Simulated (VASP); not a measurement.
Input of a VASP 6.6.1 run:

Contents of INCAR:

```
PREC = Accurate
ENCUT = 500
EDIFF = 1E-6
ISMEAR = 0
SIGMA = 0.2
LREAL = False
LASPH = True
NELM = 120
ALGO = Normal
ISIF = 2
LWAVE = False
LCHARG = False
GGA = PE
NBANDS = 22
GGA_COMPAT = False
```

KPOINTS

```
Automatic mesh
0
Gamma
  5 5 5
```

The input POSCAR:

```
Cd2Te
1.0
    2.2258553927      1.2850982101      5.1869648822
   -2.2258553927      1.2850982101      5.1869648822
    0.0000000000     -2.5701964203      5.1869648822
Cd Te
2 1
Direct
    0.7797411722      0.7797411722      0.7797411722
    0.2202588278      0.2202588278      0.2202588278
    0.0000000000      0.0000000000      0.0000000000
```

Potentials or basis: VASP PAW PBE potentials, release 64 (Cd, Te).

The run is started by

```console
$ cat potpaw_PBE.64/Cd/POTCAR potpaw_PBE.64/Te/POTCAR > POTCAR
$ mpirun -np 1 vasp_std > vasp.out
```

(1) What does it give for the largest force?

(2) Estimate the pressure.

## Answers

(1) 0.072 eV/Å.

(2) 0.0 GPa.

The PBE single point behind this (3 atoms in its input) took 47 s of wall time on one MPI rank of Intel Xeon 8481C. The host was shared with other jobs, which can slow a run.
